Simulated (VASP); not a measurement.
Set up this calculation in VASP 6.6.1, as the native input.

* Task: single point
* Functional: PBE
* Potentials or basis: VASP PAW PBE potentials, release 64 (Ag, Bi_d, As)
* Cutoff: 500 eV
* k mesh: 4 × 4 × 3
* Occupations: gaussian, width 0.2 eV
* Spin: no spin polarisation
* Dipole correction: no
* Further INCAR settings: ALGO = Normal; EDIFF = 1e-06; NBANDS = 34

The structure of Ag3BiAs lies in POSCAR:

```
Ag3BiAs
1.0
    5.5374141431     -0.0000000035      0.0000000000
   -2.7687070685      4.7955413209      0.0000000000
    0.0000000000      0.0000000000      5.6973133340
Ag Bi As
3 1 1
Direct
    0.5000030342      0.0000000000      0.5000000000
    0.0000000000      0.5000030342      0.5000000000
    0.4999969658      0.4999969658      0.5000000000
    0.0000000000      0.0000000000      0.0000000000
    0.0000000000      0.0000000000      0.5000000000
```

The cell was generated, and may not be a known phase.

These files were run (other wordings do the same):

INCAR

```
PREC = Accurate ; ENCUT = 500
EDIFF = 1E-6 ; ISMEAR = 0
SIGMA = 0.2 ; LREAL = False
LASPH = True ; NELM = 120
ALGO = Normal ; ISIF = 2
LWAVE = False ; LCHARG = False
GGA = PE ; NBANDS = 34
GGA_COMPAT = False
```

KPOINTS

```
regular mesh
0
Gamma
  4 4 3
```

Potentials or basis: VASP PAW PBE potentials, release 64 (Ag, Bi_d, As).

Command:

```bash
$ cat potpaw_PBE.64/Ag/POTCAR potpaw_PBE.64/Bi_d/POTCAR potpaw_PBE.64/As/POTCAR > POTCAR
$ mpirun -np 1 vasp_std > vasp.out
```

Results of the run:

- Pressure: -0.2 GPa
- Band gap on the k mesh: zero (an odd number of electrons rules out a gap without spin polarisation)

Caveat: the k points lie up to 0.37 Å⁻¹ apart, too coarse for converged energies and pressures of a metal; spin-orbit coupling is left out, which moves the levels of the heavy elements.

Run time: 39 s on 1 thread of Intel Xeon 8481C, with other jobs on the host, peak memory 0.26 GiB.
